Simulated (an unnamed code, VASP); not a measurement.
Two plane-wave programs on CdAuC6N6

File INCAR:

```
PREC     = Accurate       # precision mode
ENCUT    = 520            # plane-wave cutoff, eV
EDIFF    = 1E-6           # SCF threshold, eV
ISMEAR   = 0              # smearing method
SIGMA    = 0.1            # smearing width, eV
LREAL    = F              # projectors in reciprocal space
LASPH    = T              # aspherical terms in the spheres
NELM     = 150            # most SCF steps
ALGO     = Normal         # electronic algorithm
ISIF     = 2              # what is computed and relaxed
LWAVE    = F              # write WAVECAR
LCHARG   = F              # write CHGCAR
ISPIN    = 2              # spin polarisation
MAGMOM   = 0 0 0 0 0 0 0 1 0 0 0 0 0 0 # initial moments
LORBIT   = 11             # projections on sites
LMAXMIX  = 4              # l up to which the mixer works
GGA      = PE             # functional
NBANDS   = 56             # bands
```

The input KPOINTS:

```
regular mesh
0
Gamma
  4 4 4
```

Contents of POSCAR:

```
CdAuC6N6
1.0
    0.0000000000      5.1845000000      5.1845000000
    5.1845000000      0.0000000000      5.1845000000
    5.1845000000      5.1845000000      0.0000000000
Cd C Au N
1 6 1 6
Direct
    0.5000000000      0.5000000000      0.5000000000
    0.8151220000      0.1848780000      0.1848780000
    0.1848780000      0.8151220000      0.1848780000
    0.1848780000      0.1848780000      0.8151220000
    0.1848780000      0.8151220000      0.8151220000
    0.8151220000      0.1848780000      0.8151220000
    0.8151220000      0.8151220000      0.1848780000
    0.0000000000      0.0000000000      0.0000000000
    0.7022856600      0.2977143400      0.2977143400
    0.2977143400      0.7022856600      0.2977143400
    0.2977143400      0.2977143400      0.7022856600
    0.2977143400      0.7022856600      0.7022856600
    0.7022856600      0.2977143400      0.7022856600
    0.7022856600      0.7022856600      0.2977143400
```

Input for the unnamed code:

```yaml
crystal:
  lattice:
    - [0.0, 5.1845, 5.1845]
    - [5.1845, 0.0, 5.1845]
    - [5.1845, 5.1845, 0.0]
  atoms:
    - { symbol: Cd, position: [0.5, 0.5, 0.5] }
    - { symbol: C, position: [0.815122, 0.184878, 0.184878] }
    - { symbol: C, position: [0.184878, 0.815122, 0.184878] }
    - { symbol: C, position: [0.184878, 0.184878, 0.815122] }
    - { symbol: C, position: [0.184878, 0.815122, 0.815122] }
    - { symbol: C, position: [0.815122, 0.184878, 0.815122] }
    - { symbol: C, position: [0.815122, 0.815122, 0.184878] }
    - { symbol: Au, position: [0.0, 0.0, 0.0], spin: 1.0 }
    - { symbol: "N", position: [0.70228566, 0.29771434, 0.29771434] }
    - { symbol: "N", position: [0.29771434, 0.70228566, 0.29771434] }
    - { symbol: "N", position: [0.29771434, 0.29771434, 0.70228566] }
    - { symbol: "N", position: [0.29771434, 0.70228566, 0.70228566] }
    - { symbol: "N", position: [0.70228566, 0.29771434, 0.70228566] }
    - { symbol: "N", position: [0.70228566, 0.70228566, 0.29771434] }
basis:
  ecutwfc: 420
kpoints:
  mp_grid: { grid: [4, 4, 4] }
hamiltonian:
  xc: pbe
scf:
  occupations: { method: gaussian, width: 0.1 }
  lower_state_search: "off"
output:
  forces: true
  stress: true
  eigenvalues: true
  populations: true
magnetization:
  spin_polarized: true
```

Alike in both runs: task single point; functional PBE; k mesh 4 × 4 × 4; occupations gaussian, width 0.1 eV; collinear spin.

```csv
,VASP,unnamed code
version,VASP 6.6.1,unnamed code
potentials or method,"VASP PAW PBE potentials, release 64 (Cd, C, Au, N)","scalar-relativistic, plane waves, PAW"
plane-wave cutoff (eV),520,420
valence electrons in the cell,77,93
```

VASP gave:

- gap on the k mesh at the Fermi level (eV): none
- pressure (GPa): 17.5
- rms of the force components (eV/Å): 2.363
- net moment per atom (μB): 0.07
- size of the moment on the site where the two differ most (μB): 0.07

Q: Which values does the unnamed code return?

A: gap on the k mesh at the Fermi level (eV): none; pressure (GPa): 17.0; rms of the force components (eV/Å): 2.546; net moment per atom (μB): 0.07; size of the moment on the site where the two differ most (μB): 0.04.

Site moments also hang on the region over which each program counts them. Atom by atom the forces differ by 0.183 eV/Å (rms over components). A gap of «none» marks a metal or a gap that the smearing closes. With one functional, cell and mesh, what is left measures potentials, basis and numerics. VASP's potentials hold 77 valence electrons a cell and the unnamed code's 93, so a difference there can come from the potentials and not from the codes.

Neither program's run includes spin-orbit coupling. Noted on VASP's run: the standard files for N, O and F lose accuracy on very short bonds.

Cost of the runs:

|  | unnamed code | VASP |
| --- | --- | --- |
| wall time | 78 s | not given |
| run on | 1 thread | 1 core |
| processor | Intel Xeon at 2.5 GHz (Skylake/Cascade Lake) | Intel Xeon Platinum 8375C (Ice Lake) |
| launch command | `dft run input.yaml --threads 1 --pin off --max-ram 2560MiB --backend cpu --events-out ev --progress --plain --runs-dir out` | `mpirun -np 1 vasp_std > vasp.out` |

Each time is that of a single run on a host shared with other jobs, which can slow it. A time includes anything else that the run computed. The unnamed code was a development build. These times show the scale of the cost.
